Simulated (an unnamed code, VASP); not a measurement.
# Zn2Si3N in VASP and in the unnamed code

```
CELL_PARAMETERS angstrom
2.95472 0.00000 0.00000
-1.47736 2.55886 0.00000
0.00000 0.00000 10.48827
ATOMIC_POSITIONS crystal
Zn 0.33333 0.66667 0.68962
Zn 0.66667 0.33333 0.31038
Si 0.33333 0.66667 0.12332
Si 0.66667 0.33333 0.87668
Si 0.00000 0.00000 0.50000
N 0.00000 0.00000 0.00000
```

Change from the starting cell: species swapped into the Sn2PbSe3 type (P-3m1, No. 164).

Alike in both runs: task relaxation of cell and atoms; functional PBE; k mesh 12 × 12 × 4; occupations gaussian, width 0.1 eV; no spin polarisation.

```csv
,VASP,unnamed code
version,VASP 6.6.1,unnamed code
potentials or method,"VASP PAW PBE potentials, release 64 (Zn, Si, N)","scalar-relativistic, plane waves, PAW"
plane-wave cutoff (eV),600,420
valence electrons in the cell,41,41
```

|  | VASP | unnamed code | unnamed code less VASP |
| --- | --- | --- | --- |
| gap on the k mesh at the Fermi level, each at its own relaxed structure (eV) | none | none | - |
| relaxed volume (Å³/atom) | 13.23 | 13.22 | -0.010 |
| relaxed length of the cell vector where the two differ most in proportion (Å) | 11.861 | 11.851 | -0.0095 |

A gap of «none» marks a metal or a gap that the smearing closes.

Run times:

|  | VASP | unnamed code |
| --- | --- | --- |
| wall time | not given | 190 s |
| run on | 1 core | 1 thread |
| processor | Intel Xeon 6975P-C (Granite Rapids) | AMD EPYC 7R43 (Zen 3) |
| launch command | `mpirun -np 1 vasp_std > vasp.out` | `dft run input.yaml --threads 1 --pin off --max-ram 2560MiB --backend cpu --events-out ev --progress --plain --runs-dir out` |

Each time is that of a single run on a host shared with other jobs, which can slow it. The unnamed code's time covers its whole relaxation, of 15 steps. The unnamed code was a development build. These times show the scale of the cost.
